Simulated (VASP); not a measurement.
Crystal: InSb.

```xyz
2
Lattice="0.0000 3.2795 3.2795 3.2795 0.0000 3.2795 3.2795 3.2795 0.0000" Properties=species:S:1:pos:R:3 pbc="T T T"
In    0.0000    0.0000    0.0000
Sb    1.6398    1.6398    1.6398
```

Base run:

* Program: VASP 6.6.1
* Functional: HSE06
* Potentials or basis: VASP PAW PBE potentials, release 64 (In_d, Sb)
* Cutoff: 400 eV
* k mesh: 4 × 4 × 4
* Occupations: fermi-dirac, width 0.02 eV
* Spin: no spin polarisation

Its results: band gap on the k mesh 0.32 eV; pressure -0.6 GPa.

Problem. The run is repeated on the same cell with these changes: functional from HSE06 to PBE; cutoff from 400 eV to 500 eV; occupations from fermi-dirac, width 0.02 eV to methfessel-paxton, width 0.2 eV. What comes out?

Solution. Band gap on the k mesh zero (filled and empty bands touch); pressure 1.8 GPa.

Caveats: some runs use coarse meshes; spin-orbit coupling is left out, which moves the levels of the heavy elements; the PAW data sets were made with another functional, which shifts forces and pressure a little (at least some runs); semilocal functionals underestimate gaps, and a narrow one can read as zero (at least some runs).

Wall-clock times with 2 atoms in the input: PBE single point, 16 s on one MPI rank of Intel Xeon (Emerald Rapids); HSE06 single point, 8.3 min on one MPI rank of Intel Xeon 8481C. Launch command: `mpirun -np 1 vasp_std > vasp.out`. Each time covers all that its run computed. The hosts were shared, so the times are rough.
